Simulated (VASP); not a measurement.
Set up this calculation in VASP 6.6.1, as the native input.

```
Task                   : electric field gradients
Functional             : LDA
Potentials or basis    : VASP PAW LDA potentials, release 64 (Li_sv)
Cutoff                 : 520 eV
k mesh                 : 12 × 12 × 12
Occupations            : fermi-dirac, width 0.08 eV
Spin                   : no spin polarisation
Dipole correction      : no
Further INCAR settings : ALGO = Normal; EDIFF = 1e-08; NBANDS = 12
```

The structure of Li lies in POSCAR:

```
Li
1.0
    1.5188472484      0.8769068677      7.4333932688
   -1.5188472484      0.8769068677      7.4333932688
    0.0000000000     -1.7538137355      7.4333932688
Li
3
Direct
    0.0000000000      0.0000000000      0.0000000000
    0.2220000000      0.2220000000      0.2220000000
    0.7780000000      0.7780000000      0.7780000000
```

One way to write it, as run:

INCAR

```
  PREC = Accurate
  ENCUT = 520
  EDIFF = 1E-8
  ISMEAR = -1
  SIGMA = 0.08
  LREAL = False
  LASPH = True
  NELM = 80
  ALGO = Normal
  ISIF = 2
  LWAVE = False
  LCHARG = False
  GGA = CA
  LEFG = True
  NBANDS = 12
```

KPOINTS

```
regular mesh
0
Gamma
  12 12 12
```

Potentials or basis: VASP PAW LDA potentials, release 64 (Li_sv).

Run with:

```console
$ cat potpaw_LDA.64/Li_sv/POTCAR > POTCAR
$ mpirun -np 1 vasp_std > vasp.out
```

It gave:

| Item | Value |
| --- | --- |
| Largest force | 0.010 eV/Å |
| Band gap on the k mesh | zero (an odd number of electrons rules out a gap without spin polarisation) |
| Largest electric field gradient by atom | Li +0.05, +0.07 (each value once) V/Å² |

Caveat: without QUAD_EFG the Cq values of the log hold for a quadrupole moment of 1 mb, not for the nuclei.

Wall time 15 min on 1 thread of Intel Xeon 8259CL, with other jobs on the host, peak memory 0.39 GiB.
